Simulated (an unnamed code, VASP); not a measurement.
## C in VASP and in the unnamed code

```
C
1.0
     0.00000    1.76605    1.76605
     1.76605    0.00000    1.76605
     1.76605    1.76605    0.00000
C
2
Direct
  0.00000 0.00000 0.00000
  0.25000 0.25000 0.25000
```

Alike in both runs: functional LDA; k mesh 10 × 10 × 10; occupations gaussian, width 0.1 eV; no spin polarisation.

The unnamed code relaxed the structure, and its values are those at the end. VASP's run is a single point on that final structure, the one shown.

|  | VASP | unnamed code |
| --- | --- | --- |
| version | VASP 6.6.1 | unnamed code |
| potentials or method | VASP PAW LDA potentials, release 64 (C) | scalar-relativistic, plane waves, PAW |
| plane-wave cutoff (eV) | 600 | 420 |
| valence electrons in the cell | 8 | 8 |

|  | VASP | unnamed code | unnamed code less VASP |
| --- | --- | --- | --- |
| gap on the k mesh at the Fermi level (eV) | 4.20 | 4.21 | +0.003 |
| least direct gap on the mesh (eV) | 5.63 | 5.62 | -0.003 |
| pressure (GPa) | 0.7 | -0.1 | -0.83 |

LDA's correlation is that of Perdew and Zunger in VASP and of Perdew and Wang (1992) in the unnamed code.

Run times:

- unnamed code: 2.2 s of wall time on 1 thread of an Intel Xeon Platinum 8375C (Ice Lake), started by `dft run input.yaml --threads 1 --pin off --max-ram 2560MiB --backend cpu --events-out ev --progress --plain --runs-dir out`.

Each run was timed once on a shared host, so it is rough. The unnamed code's time covers its whole relaxation, of 4 steps. The unnamed code was a development build.
